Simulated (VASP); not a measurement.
# Ru (Im-3m) in VASP: a series of runs

Ru is run at these levels: PBEsol; tasks: single point.

Everything below comes from runs of VASP 6.6.1. Logs are shortened: lines on timing, memory, paths and dates and some standing lists are left out, and cuts for length are marked.

### 1 The cell of the first run

The structure is cubic, space group Im-3m (No. 229). Conventional cell: a = 3.140 Å, b = 3.140 Å, c = 3.140 Å, α = 90.00°, β = 90.00°, γ = 90.00°. Within 3.6 Å of Ru (site symmetry m-3m) lie 14 Ru at 2.72 to 3.14 Å.

This isn't the form of Ru at room conditions, which is hcp.

### 2 Single point, PBEsol (Zr replaced by Ru, lengths x 0.901, strained)

INCAR

```
PREC     = Accurate       # precision mode
ENCUT    = 500            # plane-wave cutoff, eV
EDIFF    = 1E-6           # SCF threshold, eV
ISMEAR   = 0              # smearing method
SIGMA    = 0.1            # smearing width, eV
LREAL    = False          # projectors in reciprocal space
LASPH    = True           # aspherical terms in the spheres
NELM     = 120            # most SCF steps
ALGO     = Normal         # electronic algorithm
ISIF     = 2              # what is computed and relaxed
LWAVE    = False          # write WAVECAR
LCHARG   = False          # write CHGCAR
GGA      = PS             # functional
NBANDS   = 13             # bands
GGA_COMPAT= False
```

KPOINTS

```
Automatic mesh
0
Gamma
  8 8 8
```

POSCAR

```
Ru
1.0
   -1.5701468261      1.5701468261      1.5701468261
    1.5701468261     -1.5701468261      1.5701468261
    1.5701468261      1.5701468261     -1.5701468261
Ru
1
Direct
    0.0000000000      0.0000000000      0.0000000000
```

Potentials or basis: VASP PAW PBE potentials, release 64 (Ru_pv).

The run is started by

```
$ cat potpaw_PBE.64/Ru_pv/POTCAR > POTCAR
$ mpirun -np 1 vasp_std > vasp.out
```

OUTCAR:

```text
PREC = Accurate
   ENCUT = 500
   EDIFF = 1E-6
   ISMEAR = 0
   LREAL = False
   LASPH = True
   NELM = 120
   ISIF = 2
   GGA = PS

 ion  position               nearest neighbor table
   1  0.000  0.000  0.000-

  LATTYP: Found a body centered cubic cell.
 ALAT       =     3.1402936522

  Lattice vectors:

 A1 = (  -1.5701468261,   1.5701468261,   1.5701468261)
 A2 = (   1.5701468261,  -1.5701468261,   1.5701468261)
 A3 = (   1.5701468261,   1.5701468261,  -1.5701468261)

Analysis of symmetry for initial positions (statically):
=====================================================================
 Subroutine PRICEL returns:
 Original cell was already a primitive cell.

 Routine SETGRP: Setting up the symmetry group for a
 body centered cubic supercell.

 Subroutine GETGRP returns: Found 48 space group operations
 (whereof 48 operations were pure point group operations)
 out of a pool of 48 trial point group operations.

The static configuration has the point symmetry O_h .

Analysis of symmetry for dynamics (positions and initial velocities):
=====================================================================
 Subroutine PRICEL returns:
 Original cell was already a primitive cell.

 Routine SETGRP: Setting up the symmetry group for a
 body centered cubic supercell.

 Subroutine GETGRP returns: Found 48 space group operations
 (whereof 48 operations were pure point group operations)
 out of a pool of 48 trial point group operations.

The dynamic configuration has the point symmetry O_h .

 Subroutine INISYM returns: Found 48 space group operations
 (whereof 48 operations are pure point group operations),
 and found     1 'primitive' translations

----------------------------------------------------------------------------------------

                                     Primitive cell

  volume of cell :      15.4839

  direct lattice vectors                    reciprocal lattice vectors
    -1.570146826  1.570146826  1.570146826     0.000000000  0.318441557  0.318441557
     1.570146826 -1.570146826  1.570146826     0.318441557  0.000000000  0.318441557
     1.570146826  1.570146826 -1.570146826     0.318441557  0.318441557  0.000000000

  length of vectors
     2.719574078  2.719574078  2.719574078     0.450344369  0.450344369  0.450344369

  position of ions in fractional coordinates (direct lattice)
     0.000000000  0.000000000  0.000000000

  ion indices of the primitive-cell ions
   primitive index   ion index
                 1           1

----------------------------------------------------------------------------------------

 KPOINTS: Automatic mesh

Automatic generation of k-mesh.
 Grid dimensions read from file:
 generate k-points for:    8    8    8

 Generating k-lattice:

  Cartesian coordinates                     Fractional coordinates (reciprocal lattice)
     0.000000000  0.039805195  0.039805195     0.125000000  0.000000000  0.000000000
     0.039805195  0.000000000  0.039805195     0.000000000  0.125000000  0.000000000
     0.039805195  0.039805195  0.000000000     0.000000000  0.000000000  0.125000000

  Length of vectors
     0.056293046  0.056293046  0.056293046

  Shift w.r.t. Gamma in fractional coordinates (k-lattice)
     0.000000000  0.000000000  0.000000000

 Subroutine IBZKPT returns following result:
 ===========================================

 Found     29 irreducible k-points:

 Following reciprocal coordinates:
            Coordinates               Weight
  0.000000  0.000000  0.000000      1.000000
  0.125000  0.000000  0.000000     12.000000
  0.250000  0.000000  0.000000     12.000000
  0.375000  0.000000  0.000000     12.000000
  0.500000  0.000000  0.000000      6.000000
  0.125000  0.125000  0.000000     24.000000
[... 16 lines left out ...]
 -0.250000  0.250000  0.250000      6.000000
 -0.375000  0.375000  0.250000     24.000000
 [... further k-points ...]
   k-points           NKPTS =     29   k-points in BZ     NKDIM =     29   number of bands    NBANDS=     13
   number of dos      NEDOS =    301   number of ions     NIONS =      1
   total plane-waves  NPLWV =   8000
   dimension x,y,z NGX =    20 NGY =   20 NGZ =   20
   dimension x,y,z NGXF=    40 NGYF=   40 NGZF=   40
   ions per type =               1
   NGX,Y,Z   is equivalent  to a cutoff of  12.23, 12.23, 12.23 a.u.
   NGXF,Y,Z  is equivalent  to a cutoff of  24.45, 24.45, 24.45 a.u.
 SYSTEM =  unknown system
   PREC   = accura    normal or accurate (medium, high low for compatibility)
   ISTART =      0    job   : 0-new  1-cont  2-samecut
   ICHARG =      2    charge: 1-file 2-atom 10-const
   ISPIN  =      1    spin polarized calculation?
   LNONCOLLINEAR =      F non collinear calculations
   LSORBIT =      F    spin-orbit coupling
   LASPH  =      T    aspherical Exc in radial PAW
   ENCUT  =  500.0 eV  36.75 Ry    6.06 a.u.   4.96  4.96  4.96*2*pi/ulx,y,z
   NELM   =    120;   NELMIN=  2; NELMDL= -5     # of ELM steps
   EDIFF  = 0.1E-05   stopping-criterion for ELM
   LREAL  =      F    real-space projection
   EDIFFG = 0.1E-04   stopping-criterion for IOM
   NSW    =      0    number of steps for IOM
   IBRION =     -1    ionic relax: 0-MD 1-quasi-New 2-CG
   NFREE  =      0    steps in history (QN), initial steepest desc. (CG)
   ISIF   =      2    stress and relaxation
   ISYM   =      2    0-nonsym 1-usesym 2-fastsym
   POTIM  = 0.5000    time-step for ionic-motion
   TEBEG  =    0.0;   TEEND  =   0.0 temperature during run
   PSTRESS=    0.0 pullay stress
   NELECT =      14.0000    total number of electrons
   NUPDOWN=      -1.0000    fix difference up-down
   EMIN   =  10.00;   EMAX   =-10.00  energy-range for DOS
   EFERMI =   0.00;   METHOD = LEGACY
   ISMEAR =     0;   SIGMA  =   0.10  broadening in eV -4-tet -1-fermi 0-gaus
   EFERMI_NEDOS =   21; number of points for ismear=-14 and -15
   IALGO  =     38    algorithm
   IMIX   =      4    mixing-type and parameters
     AMIX     =   0.40;   BMIX     =  1.00
     AMIX_MAG =   1.60;   BMIX_MAG =  1.00
  volume/ion in A,a.u.               =      15.48       104.49
  Fermi-wavevector in a.u.,A,eV,Ry     =   1.583035  2.991503 34.096207  2.506001
  Thomas-Fermi vector in A             =   2.682867
   LORBIT       =      0    0 simple, 1 ext, 2 COOP (PROOUT), +10 PAW based schemes
   GGA     = PS    functional components
   LHFCALC =     F    Hartree Fock is set to
   AEXX    =    0.0000 exact exchange contribution
   IVDW    =     0    specifies the selected vdW correction
   LEPSILON=     F    determine dielectric tensor
   LRPA    =     F    only Hartree local field effects (RPA)
 non-spin polarized calculation
 Gauss-broadening in eV      SIGMA  =   0.10
  energy-cutoff  :      500.00
  volume of cell :       15.48
 maximum number of plane-waves:       420
   NGX =  9   NGY =  9   NGZ =  9

 number of electron      13.9999994 magnetization

 Free energy of the ion-electron system (eV)
  ---------------------------------------------------
  ext. energy  EPLUGINS =         0.00000000
  ---------------------------------------------------
  free energy    TOTEN  =        -9.36512898 eV

  energy without entropy =       -9.35405038  energy(sigma->0) =       -9.35958968

 E-fermi :  10.6240     XC(G=0): -13.4715

 val. band max:       10.6000807114   @ k =   0.2500   0.1250   0.1250
 cond. band min:      10.6312341686   @ k =   0.2500   0.0000   0.0000
 fundamental gap:      0.0311534572
 Fermi energy:        10.6240369241

 k-point     1 :       0.0000    0.0000    0.0000
  band No.  band energies     occupation
      1     -31.8814      2.00000
      2     -31.8814      2.00000
      3     -31.8814      2.00000
      4       3.1655      2.00000
      5       8.1588      2.00000
      6       8.1588      2.00000
      7       8.1588      2.00000
      8      10.5174      1.86852
      9      10.5174      1.86852
     10      21.1299      0.00000
     11      27.5596      0.00000
     12      27.5596      0.00000
     13      27.5596      0.00000

 k-point     2 :       0.1250    0.0000    0.0000
  band No.  band energies     occupation
      1     -31.9875      2.00000
      2     -31.9163      2.00000
      3     -31.8815      2.00000
      4       3.7634      2.00000
      5       7.9065      2.00000
      6       8.1322      2.00000
      7       8.6617      2.00000
      8      10.2454      2.00000
      9      10.5379      1.77661
     10      21.1297      0.00000
     11      27.7165      0.00000
     12      27.7814      0.00000
     13      28.4612      0.00000

 k-point     3 :       0.2500    0.0000    0.0000
  band No.  band energies     occupation
      1     -32.2383      2.00000
      2     -31.9999      2.00000
      3     -31.8816      2.00000
      4       5.0332      2.00000
      5       7.3480      2.00000
      6       8.2204      2.00000
      7      10.0327      2.00000
      8      10.1206      2.00000
      9      10.6312      0.91893
     10      21.1293      0.00000
     11      25.9166      0.00000
     12      26.6661      0.00000
     13      30.8099      0.00000
[... 305 lines left out ...]
 k-point    23 :      -0.2500    0.2500    0.2500
  band No.  band energies     occupation
      1     -32.2481      2.00000
      2     -32.1268      2.00000
      3     -32.1268      2.00000
      4       6.4051      2.00000
      5       7.4857      2.00000
      6       8.8459      2.00000
      7       8.8459      2.00000
      8       9.9255      2.00000
      9      12.0930      0.00000
     10      21.1290      0.00000
     11      26.4472      0.00000
     12      27.6862      0.00000
     13      27.6862      0.00000

 k-point    24 :      -0.3750    0.3750    0.2500
  band No.  band energies     occupation
      1     -32.4046      2.00000
      2     -32.2150      2.00000
      3     -32.1445      2.00000
      4       6.3782      2.00000
      5       6.8305      2.00000
      6       8.8505      2.00000
      7       9.5372      2.00000
      8      11.4069      0.00000
      9      13.9978      0.00000
     10      21.1277      0.00000
     11      22.8221      0.00000
     12      25.0354      0.00000
     13      26.9756      0.00000

 [... further k-points ...]

------------------------ aborting loop because EDIFF is reached ----------------------------------------

  FORCE on cell =-STRESS in cart. coord.  units (eV):
  Direction    XX          YY          ZZ          XY          YZ          ZX
  --------------------------------------------------------------------------------------
  -------------------------------------------------------------------------------------
  Total       -2.7317499     -2.7317499     -2.7317499     -0.0000000      0.0000000     -0.0000000
  in kB     -282.6641537   -282.6641537   -282.6641537     -0.0000000      0.0000000     -0.0000000
  external PRESSURE =    -282.6641537 kB  Pullay stress =       0.0000000 kB

 VOLUME and BASIS-vectors are now :
 -----------------------------------------------------------------------------
  energy-cutoff  :      500.00
  volume of cell :       15.48
      direct lattice vectors                 reciprocal lattice vectors
    -1.570146826  1.570146826  1.570146826     0.000000000  0.318441557  0.318441557
     1.570146826 -1.570146826  1.570146826     0.318441557  0.000000000  0.318441557
     1.570146826  1.570146826 -1.570146826     0.318441557  0.318441557  0.000000000

 POSITION                                       TOTAL-FORCE (eV/Angst)
 -----------------------------------------------------------------------------------
      0.00000      0.00000      0.00000        -0.000000     -0.000000      0.000000
 -----------------------------------------------------------------------------------
    total drift:                                0.000000     -0.000000      0.000000

  FREE ENERGIE OF THE ION-ELECTRON SYSTEM (eV)
  ---------------------------------------------------
  free  energy   TOTEN  =        -9.3651289848 eV

  energy  without entropy=       -9.3540503823  energy(sigma->0) =       -9.35958968
```

Run time: 8.3 s. Hardware: 1 thread of Intel Xeon 8259CL, shared host; peak memory 0.13 GiB.

Results:

* Free energy: -9.3651 eV
* Pressure: -28.3 GPa
* Band gap on the k mesh: zero (bands 7 and 8 overlap by 2.61 eV)

Caveat: the cell differs from its parent crystal (Zr replaced by Ru, lengths x 0.901, strained); the cell stands under tension; the PAW data sets were made with another functional, which shifts forces and pressure a little.

### 3 Single point, PBEsol (Zr replaced by Ru, lengths x 0.901, strained)

INCAR: that of step 2 with these lines changed.

```diff
@@ -11,4 +11,6 @@
 LWAVE    = False          # write WAVECAR
-LCHARG   = False          # write CHGCAR
+LCHARG   = True           # write CHGCAR
 GGA      = PS             # functional
+LELF     = True           # ELF
+LVHAR    = True         
 NBANDS   = 13             # bands
```

KPOINTS

```
Automatic mesh
0
Gamma
  18 18 18
```

POSCAR is that of step 2.

Potentials or basis: VASP PAW PBE potentials, release 64 (Ru_pv).

The run is started by

```
$ cat potpaw_PBE.64/Ru_pv/POTCAR > POTCAR
$ mpirun -np 1 vasp_std > vasp.out
```

It took 42 s on 1 thread of Intel Xeon 8259CL, shared host; peak memory 0.15 GiB.

Results (log left out):

| Property | Result |
| --- | --- |
| Free energy | -9.3450 eV |
| Pressure | -28.1 GPa |
| Band gap on the k mesh | zero (bands 7 and 8 overlap by 3.12 eV) |

Levels at points of the mesh, in eV from the Fermi level:
| k point | band 3 | band 4 | band 5 | band 6 | band 7 | band 8 | band 9 | band 10 | band 11 | band 12 |
| --- | --- | --- | --- | --- | --- | --- | --- | --- | --- | --- |
| (0.00, 0.00, 0.00) | -42.46 | -7.41 | -2.42 | -2.42 | -2.42 | -0.07 | -0.07 | 10.54 | 16.98 | 16.98 |
| (0.50, 0.00, 0.00) | -42.46 | -5.41 | -3.92 | -0.11 | 0.30 | 1.09 | 2.06 | 8.96 | 10.55 | 13.41 |
| (0.50, 0.50, 0.50) | -42.97 | -5.38 | -5.38 | 1.55 | 1.55 | 1.55 | 8.69 | 8.69 | 8.69 | 10.54 |

Caveat: the cell differs from its parent crystal (Zr replaced by Ru, lengths x 0.901, strained); the cell stands under tension; the PAW data sets were made with another functional, which shifts forces and pressure a little.

The gap in the log of VASP goes by the Fermi energy; the results here count the filled bands.